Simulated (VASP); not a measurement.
# SnSe5 (P-62m) in VASP: notebook

SnSe5 is run at these levels: PBE; tasks: single point, relaxation of cell and atoms.

All numbers are computed with VASP 6.6.1; they aren't measurements. Logs are shortened: lines on timing, memory, paths and dates and some standing lists are left out, and cuts for length are marked.

**1. The cell of the first run**

The structure is hexagonal, space group P-62m (No. 189). Conventional cell: a = 6.672 Å, b = 6.672 Å, c = 3.778 Å, α = 90.00°, β = 90.00°, γ = 120.00°. Sn (site symmetry -62m) has 12 Se at 2.96 to 3.85 Å and 2 Sn at 3.78 Å within 3.9 Å. Within 3.9 Å of Se (site symmetry -6) lie 11 Se at 2.90 to 3.85 Å and 3 Sn at 3.85 Å. Within 4.0 Å of Se (site symmetry m2m) lie 12 Se at 2.90 to 3.96 Å and 2 Sn at 2.96 Å.

The cell was generated, and may not be a known phase.

**2. Single point, PBE**

INCAR

```
SYSTEM = SnSe5
PREC = Accurate
ENCUT = 520
EDIFF = 1E-6
ISMEAR = 0
SIGMA = 0.1
LREAL = .FALSE.
LASPH = .TRUE.
NELM = 60
ALGO = Normal
ISIF = 2
LWAVE = .FALSE.
LCHARG = .FALSE.
GGA = PE
NBANDS = 31
```

KPOINTS

```
regular mesh
0
G
  3 3 4
  0 0 0
```

POSCAR

```
SnSe5
1.0
    6.6718207365      0.0000000000      0.0000000000
   -3.3359103683      5.7779662473      0.0000000000
    0.0000000000      0.0000000000      3.7777357636
Sn Se
1 5
Direct
    0.0000000000      0.0000000000      0.5000000000
    0.3333333333      0.6666666667      0.5000000000
    0.0000000000      0.6574940461      0.0000000000
    0.6574940461      0.0000000000      0.0000000000
    0.3425059539      0.3425059539      0.0000000000
    0.6666666667      0.3333333333      0.5000000000
```

Potentials or basis: VASP PAW PBE potentials, release 64 (Sn_d, Se).

The run is started by

```console
$ cat potpaw_PBE.64/Sn_d/POTCAR potpaw_PBE.64/Se/POTCAR > POTCAR
$ mpirun -np 1 vasp_std > vasp.out
```

OUTCAR:

```text
SYSTEM = SnSe5
   PREC = Accurate
   ENCUT = 520
   EDIFF = 1E-6
   ISMEAR = 0
   LREAL = .FALSE.
   LASPH = .TRUE.
   NELM = 60
   ISIF = 2
   GGA = PE

 ion  position               nearest neighbor table
   1  0.000  0.000  0.500-   5 2.96   5 2.96   4 2.96   4 2.96   3 2.96   3 2.96
   2  0.333  0.667  0.500-
   3  0.000  0.657  0.000-   1 2.96   1 2.96
   4  0.657  0.000  0.000-   1 2.96   1 2.96
   5  0.343  0.343  0.000-   1 2.96   1 2.96
   6  0.667  0.333  0.500-

  LATTYP: Found a hexagonal cell.
 ALAT       =     6.6718207365
 C/A-ratio  =     0.5662226119

  Lattice vectors:

 A1 = (   6.6718207365,   0.0000000000,   0.0000000000)
 A2 = (  -3.3359103683,   5.7779662473,   0.0000000000)
 A3 = (   0.0000000000,   0.0000000000,   3.7777357636)

Analysis of symmetry for initial positions (statically):
=====================================================================
 Subroutine PRICEL returns:
 Original cell was already a primitive cell.

 Routine SETGRP: Setting up the symmetry group for a
 hexagonal supercell.

 Subroutine GETGRP returns: Found 12 space group operations
 (whereof 12 operations were pure point group operations)
 out of a pool of 24 trial point group operations.

The static configuration has the point symmetry D_3h.

Analysis of symmetry for dynamics (positions and initial velocities):
=====================================================================
 Subroutine PRICEL returns:
 Original cell was already a primitive cell.

 Routine SETGRP: Setting up the symmetry group for a
 hexagonal supercell.

 Subroutine GETGRP returns: Found 12 space group operations
 (whereof 12 operations were pure point group operations)
 out of a pool of 24 trial point group operations.

The dynamic configuration has the point symmetry D_3h.

 Subroutine INISYM returns: Found 12 space group operations
 (whereof 12 operations are pure point group operations),
 and found     1 'primitive' translations

----------------------------------------------------------------------------------------

                                     Primitive cell

  volume of cell :     145.6300

  direct lattice vectors                    reciprocal lattice vectors
     6.671820736  0.000000000  0.000000000     0.149884123  0.086535639  0.000000000
    -3.335910368  5.777966247  0.000000000     0.000000000  0.173071278  0.000000000
     0.000000000  0.000000000  3.777735764     0.000000000  0.000000000  0.264708826

  length of vectors
     6.671820736  6.671820737  3.777735764     0.173071278  0.173071278  0.264708826

  position of ions in fractional coordinates (direct lattice)
     0.000000000  0.000000000  0.500000000
     0.333333333  0.666666667  0.500000000
     1.000000000  0.657494046  0.000000000
     0.657494046  0.000000000  0.000000000
     0.342505954  0.342505954  0.000000000
     0.666666667  0.333333333  0.500000000

  ion indices of the primitive-cell ions
   primitive index   ion index
                 1           1
                 2           2
                 3           3
                 4           4
                 5           5
                 6           6

----------------------------------------------------------------------------------------

 KPOINTS: regular mesh

Automatic generation of k-mesh.
 Grid dimensions read from file:
 generate k-points for:    3    3    4

 Generating k-lattice:

  Cartesian coordinates                     Fractional coordinates (reciprocal lattice)
     0.049961374  0.028845213  0.000000000     0.333333333 -0.000000000  0.000000000
     0.000000000  0.057690426  0.000000000     0.000000000  0.333333333  0.000000000
     0.000000000  0.000000000  0.066177207     0.000000000  0.000000000  0.250000000

  Length of vectors
     0.057690426  0.057690426  0.066177207

  Shift w.r.t. Gamma in fractional coordinates (k-lattice)
     0.000000000  0.000000000  0.000000000

 Subroutine IBZKPT returns following result:
 ===========================================

 Found      9 irreducible k-points:

 Following reciprocal coordinates:
            Coordinates               Weight
  0.000000  0.000000  0.000000      1.000000
  0.333333  0.000000  0.000000      6.000000
  0.333333  0.333333  0.000000      2.000000
  0.000000  0.000000  0.250000      2.000000
  0.333333  0.000000  0.250000     12.000000
  0.333333  0.333333  0.250000      4.000000
  0.000000  0.000000  0.500000      1.000000
  0.333333  0.000000  0.500000      6.000000
  0.333333  0.333333  0.500000      2.000000
   k-points           NKPTS =      9   k-points in BZ     NKDIM =      9   number of bands    NBANDS=     31
   number of dos      NEDOS =    301   number of ions     NIONS =      6
   total plane-waves  NPLWV =  70000
   dimension x,y,z NGX =    50 NGY =   50 NGZ =   28
   dimension x,y,z NGXF=   100 NGYF=  100 NGZF=   56
   ions per type =               1   5
   NGX,Y,Z   is equivalent  to a cutoff of  12.46, 12.46, 12.32 a.u.
[... 33 lines left out ...]
  Fermi-wavevector in a.u.,A,eV,Ry     =   1.098522  2.075905 16.418837  1.206750
  Thomas-Fermi vector in A             =   2.234901
   LORBIT       =      0    0 simple, 1 ext, 2 COOP (PROOUT), +10 PAW based schemes
   GGA     = PE    functional components
   LHFCALC =     F    Hartree Fock is set to
   AEXX    =    0.0000 exact exchange contribution
   IVDW    =     0    specifies the selected vdW correction
   LEPSILON=     F    determine dielectric tensor
   LRPA    =     F    only Hartree local field effects (RPA)
 non-spin polarized calculation
 Gauss-broadening in eV      SIGMA  =   0.10
  energy-cutoff  :      520.00
  volume of cell :      145.63
 maximum number of plane-waves:      3960
 NGX is ok and might be reduce to    50

 number of electron      43.9999994 magnetization

 Free energy of the ion-electron system (eV)
  ---------------------------------------------------
  ext. energy  EPLUGINS =         0.00000000
  ---------------------------------------------------
  free energy    TOTEN  =       -20.06548560 eV

  energy without entropy =      -20.04033618  energy(sigma->0) =      -20.05291089

 E-fermi :   4.8561     XC(G=0):  -9.8051

 val. band max:        4.8431510434   @ k =   0.3333   0.0000   0.0000
 cond. band min:       5.0346455914   @ k =   0.3333   0.3333   0.0000
 fundamental gap:      0.1914945481
 Fermi energy:         4.8561114546

 k-point     1 :       0.0000    0.0000    0.0000
  band No.  band energies     occupation
      1     -16.7783      2.00000
      2     -16.7783      2.00000
      3     -16.7783      2.00000
      4     -16.7547      2.00000
      5     -16.7547      2.00000
      6     -10.4454      2.00000
[... 23 lines left out ...]
     30       9.8712      0.00000
     31      11.9129      0.00000

 k-point     2 :       0.3333    0.0000    0.0000
  band No.  band energies     occupation
      1     -16.7784      2.00000
      2     -16.7783      2.00000
      3     -16.7781      2.00000
      4     -16.7547      2.00000
      5     -16.7547      2.00000
      6     -10.1558      2.00000
[... 23 lines left out ...]
     30       9.7430      0.00000
     31      10.2890      0.00000

 k-point     3 :       0.3333    0.3333    0.0000
  band No.  band energies     occupation
      1     -16.7783      2.00000
      2     -16.7782      2.00000
      3     -16.7782      2.00000
      4     -16.7547      2.00000
      5     -16.7547      2.00000
      6      -9.7269      2.00000
[... 23 lines left out ...]
     30      10.0309      0.00000
     31      10.1526      0.00000

 k-point     4 :       0.0000    0.0000    0.2500
  band No.  band energies     occupation
      1     -16.7768      2.00000
      2     -16.7768      2.00000
      3     -16.7664      2.00000
      4     -16.7664      2.00000
      5     -16.7532      2.00000
      6      -9.9336      2.00000
[... 125 lines left out ...]
     30      12.5941      0.00000
     31      12.5941      0.00000

 k-point     8 :       0.3333    0.0000    0.5000
  band No.  band energies     occupation
      1     -16.7792      2.00000
      2     -16.7791      2.00000
      3     -16.7743      2.00000
      4     -16.7742      2.00000
      5     -16.7280      2.00000
      6      -8.4006      2.00000
[... 23 lines left out ...]
     30      11.6881      0.00000
     31      12.0356      0.00000

 k-point     9 :       0.3333    0.3333    0.5000
  band No.  band energies     occupation
      1     -16.7792      2.00000
      2     -16.7792      2.00000
      3     -16.7743      2.00000
      4     -16.7743      2.00000
      5     -16.7279      2.00000
      6      -8.1102      2.00000
[... 23 lines left out ...]
     30      12.3234      0.00000
     31      12.3234      0.00000

------------------------ aborting loop because EDIFF is reached ----------------------------------------

  FORCE on cell =-STRESS in cart. coord.  units (eV):
  Direction    XX          YY          ZZ          XY          YZ          ZX
  --------------------------------------------------------------------------------------
  -------------------------------------------------------------------------------------
  Total       -0.1746841     -0.1746841     -0.2476765      0.0000000     -0.0000000      0.0000000
  in kB       -1.9218212     -1.9218212     -2.7248618      0.0000000     -0.0000000      0.0000000
  external PRESSURE =      -2.1895014 kB  Pullay stress =       0.0000000 kB

 VOLUME and BASIS-vectors are now :
 -----------------------------------------------------------------------------
  energy-cutoff  :      520.00
  volume of cell :      145.63
      direct lattice vectors                 reciprocal lattice vectors
     6.671820736  0.000000000  0.000000000     0.149884123  0.086535639  0.000000000
    -3.335910368  5.777966247  0.000000000     0.000000000  0.173071278  0.000000000
     0.000000000  0.000000000  3.777735764     0.000000000  0.000000000  0.264708826

 POSITION                                       TOTAL-FORCE (eV/Angst)
 -----------------------------------------------------------------------------------
      0.00000      0.00000      1.88887        -0.000000     -0.000000      0.000000
     -0.00000      3.85198      1.88887        -0.000000      0.000000      0.000000
     -2.19334      3.79898      0.00000        -0.017046      0.029525     -0.000000
      4.38668      0.00000      0.00000         0.034093      0.000000      0.000000
      1.14257      1.97899      0.00000        -0.017046     -0.029525     -0.000000
      3.33591      1.92599      1.88887        -0.000000      0.000000      0.000000
 -----------------------------------------------------------------------------------
    total drift:                               -0.000000     -0.000001     -0.000000

  FREE ENERGIE OF THE ION-ELECTRON SYSTEM (eV)
  ---------------------------------------------------
  free  energy   TOTEN  =       -20.0654856008 eV

  energy  without entropy=      -20.0403361833  energy(sigma->0) =      -20.05291089
```

Run time: 58 s. Hardware: 1 thread of Oxide Virtual Turin-like, shared host; peak memory 0.22 GiB.

Results:

```
Free energy            : -20.0655 eV
Pressure               : -0.2 GPa
Largest force          : 0.034 eV/Å
Band gap on the k mesh : zero (bands 22 and 23 overlap by 0.52 eV)
```

Forces on the atoms (eV/Å):
```
Sn   0.000  0.000  0.000
Se   0.000  0.000  0.000
Se  -0.017  0.030  0.000
Se   0.034  0.000  0.000
Se  -0.017 -0.030  0.000
Se   0.000  0.000  0.000
```

Stress tensor (GPa, compression positive):
```
-0.19  0.00  0.00
 0.00 -0.19  0.00
 0.00  0.00 -0.27
```

Levels at points of the mesh, in eV from the Fermi level:
```csv
k point,band 20,band 21,band 22,band 23,band 24,band 25
"(0.00, 0.00, 0.00)",-1.39,-0.82,-0.82,0.25,0.79,1.00
"(0.00, 0.00, 0.50)",-0.98,-0.98,-0.76,-0.29,0.33,0.33
```

Caveat: the k points lie up to 0.42 Å⁻¹ apart, too coarse for converged energies and pressures of a metal; semilocal functionals underestimate gaps, and a narrow one can read as zero; spin-orbit coupling is left out, which moves the levels of the heavy elements.

**3. Single point, PBE**

This run uses another cell than the first one, of 23.67 Å³/atom.

INCAR

```
PREC     = Accurate       # precision mode
ENCUT    = 520            # plane-wave cutoff, eV
EDIFF    = 1E-7           # SCF threshold, eV
ISMEAR   = 0              # smearing method
SIGMA    = 0.1            # smearing width, eV
LREAL    = False          # projectors in reciprocal space
LASPH    = True           # aspherical terms in the spheres
NELM     = 80             # most SCF steps
ALGO     = Fast           # electronic algorithm
ISIF     = 2              # what is computed and relaxed
LWAVE    = False          # write WAVECAR
LCHARG   = False          # write CHGCAR
GGA      = PE             # functional
NBANDS   = 31             # bands
```

KPOINTS

```
regular mesh
0
Gamma
  6 6 10
```

POSCAR

```
SnSe5
1.0
    6.4724775473      0.0000000000      0.0000000000
   -3.2362387737      5.6053299814      0.0000000000
    0.0000000000      0.0000000000      3.9139552424
Sn Se
1 5
Direct
    0.0000000000      0.0000000000      0.5000000000
    0.3333333333      0.6666666667      0.5000000000
    0.0000000000      0.6504236133      0.0000000000
    0.6504236133      0.0000000000      0.0000000000
    0.3495763867      0.3495763867      0.0000000000
    0.6666666667      0.3333333333      0.5000000000
```

Potentials or basis: VASP PAW PBE potentials, release 64 (Sn_d, Se).

The run is started by

```console
$ cat potpaw_PBE.64/Sn_d/POTCAR potpaw_PBE.64/Se/POTCAR > POTCAR
$ mpirun -np 1 vasp_std > vasp.out
```

Wall time 3.1 min (1 thread of Oxide Virtual Turin-like, shared host); peak memory 0.31 GiB.

It converged, with:

- Free energy: -20.2835 eV
- Pressure: 0.0 GPa
- Band gap on the k mesh: zero (bands 22 and 23 overlap by 0.63 eV)

Forces in eV/Å, atoms in the order of the input:
```
Sn   0.000  0.000  0.000
Se   0.000  0.000  0.000
Se   0.001 -0.002  0.000
Se  -0.003  0.000  0.000
Se   0.001  0.002  0.000
Se   0.000  0.000  0.000
```

Levels at points of the mesh, in eV from the Fermi level:
| k point | band 19 | band 20 | band 21 | band 22 | band 23 | band 24 | band 25 | band 26 |
| --- | --- | --- | --- | --- | --- | --- | --- | --- |
| (0.00, 0.00, 0.00) | -1.63 | -1.63 | -1.00 | -1.00 | 0.12 | 0.73 | 1.08 | 1.08 |
| (0.50, 0.00, 0.00) | -2.35 | -2.07 | -0.15 | -0.15 | 0.34 | 0.84 | 1.14 | 1.57 |
| (0.00, 0.00, 0.50) | -2.95 | -0.66 | -0.66 | -0.42 | -0.05 | 0.62 | 0.62 | 3.13 |
| (0.50, 0.00, 0.50) | -1.81 | -1.73 | -1.42 | -0.52 | -0.35 | 1.41 | 1.63 | 1.69 |

Caveat: semilocal functionals underestimate gaps, and a narrow one can read as zero; spin-orbit coupling is left out, which moves the levels of the heavy elements.

**4. Relaxation of cell and atoms, PBE**

INCAR

```
SYSTEM = SnSe5
PREC     = Accurate       ! precision mode
ENCUT    = 600            ! plane-wave cutoff, eV
EDIFF    = 1E-6           ! SCF threshold, eV
ISMEAR   = 0              ! smearing method
SIGMA    = 0.1            ! smearing width, eV
LREAL    = .False.        ! projectors in reciprocal space
LASPH    = .True.         ! aspherical terms in the spheres
NELM     = 60             ! most SCF steps
ALGO     = Fast           ! electronic algorithm
ISIF     = 3              ! what is computed and relaxed
LWAVE    = .False.        ! write WAVECAR
LCHARG   = .False.        ! write CHGCAR
GGA      = PE             ! functional
IBRION   = 2              ! ionic algorithm
NSW      = 100            ! ionic steps
EDIFFG   = -0.01          ! ionic threshold
```

KPOINTS

```
Automatic mesh
0
Gamma
  6 6 10
  0 0 0
```

POSCAR

```
SnSe5
1.0
    6.6718207365      0.0000000000      0.0000000000
   -3.3359103683      5.7779662473      0.0000000000
    0.0000000000      0.0000000000      3.7777357636
Sn Se
1 5
Direct
    0.0000000000      0.0000000000      0.5000000000
    0.3333333333      0.6666666667      0.5000000000
    0.0000000000      0.6574940461      0.0000000000
    0.6574940461      0.0000000000      0.0000000000
    0.3425059539      0.3425059539      0.0000000000
    0.6666666667      0.3333333333      0.5000000000
```

The run is started by

```console
$ cat potpaw_PBE.64/Sn_d/POTCAR potpaw_PBE.64/Se/POTCAR > POTCAR
$ mpirun -np 1 vasp_std > vasp.out
```

Wall time 25 min (1 thread of Oxide Virtual Turin-like, shared host); peak memory 0.38 GiB.

The run converged. Its results:

- Free energy: -20.2837 eV
- Relaxed volume: 23.66 Å³/atom
- Relaxed cell: a = 6.468 Å, b = 6.468 Å, c = 3.918 Å, α = 90.00°, β = 90.00°, γ = 120.00°
- Space group after relaxing (to 0.1 Å): P-62m (No. 189)
- Energy gained by relaxing: 8.6 meV/atom
- Ionic steps: 9
- Pressure after relaxing: 0.0 GPa
- Band gap on the k mesh: zero (bands 22 and 23 overlap by 0.62 eV)

The path:
```csv
step,energy change (eV),largest force (eV/Å),pressure (GPa),volume (Å³)
1,0.0000,0.0483,-0.45,145.63
2,-0.0230,0.0563,-0.15,144.19
3,-0.0428,0.0751,0.43,141.49
4,-0.0434,0.0798,0.57,140.90
5,-0.0462,0.0926,-0.41,142.81
6,-0.0472,0.0880,-0.09,142.17
7,-0.0488,0.0716,-0.07,142.12
8,-0.0516,0.0213,-0.01,142.00
9,-0.0518,0.0014,0.01,141.96
```

Final structure:
```
Sn Se
1.0
     6.46837    0.00000    0.00000
    -3.23419    5.60177    0.00000
     0.00000    0.00000    3.91774
Sn Se
1 5
Cartesian
  0.0000 0.0000 1.9589
  0.0000 3.7345 1.9589
  -2.1030 3.6425 0.0000
  4.2060 0.0000 0.0000
  1.1312 1.9593 0.0000
  3.2342 1.8673 1.9589
```

Levels at points of the mesh, in eV from the Fermi level:
```
           k point  band 20  band 21  band 22  band 23  band 24  band 25
(0.00, 0.00, 0.00)    -1.63    -1.00    -1.00     0.12     0.73     1.08
(0.50, 0.00, 0.00)    -2.07    -0.16    -0.15     0.34     0.84     1.14
(0.00, 0.00, 0.50)    -0.65    -0.65    -0.42    -0.05     0.62     0.62
(0.50, 0.00, 0.50)    -1.72    -1.41    -0.51    -0.34     1.41     1.63
```

Caveat: semilocal functionals underestimate gaps, and a narrow one can read as zero; spin-orbit coupling is left out, which moves the levels of the heavy elements.

**5. Overview**

```csv
task,cell,k mesh,cutoff (eV),gap on the mesh (eV),pressure (GPa)
single point,"a = 6.672, b = 6.672, c = 3.778 Å, angles 90.0, 90.0, 120.0°, 6 atoms, atomic positions A",3 × 3 × 4,520,none,-0.2
single point,"a = 6.472, b = 6.472, c = 3.914 Å, angles 90.0, 90.0, 120.0°, 6 atoms, atomic positions B",6 × 6 × 10,520,none,0.0
relaxation of cell and atoms,"relaxed from a = 6.672, b = 6.672, c = 3.778 Å, angles 90.0, 90.0, 120.0°, 6 atoms, atomic positions A",6 × 6 × 10,600,none,0.0
```

Alike in all rows: level PBE; potentials or basis VASP PAW PBE potentials, release 64 (Sn_d, Se); no spin polarisation; smearing gaussian 0.1 eV.

Caveats: some runs use coarse meshes; semilocal functionals underestimate gaps, and a narrow one can read as zero; spin-orbit coupling is left out, which moves the levels of the heavy elements.

Total energies depend on the potentials used, so only differences within one code and one set of settings carry meaning.

The gap in the log of VASP goes by the Fermi energy; the results here count the filled bands.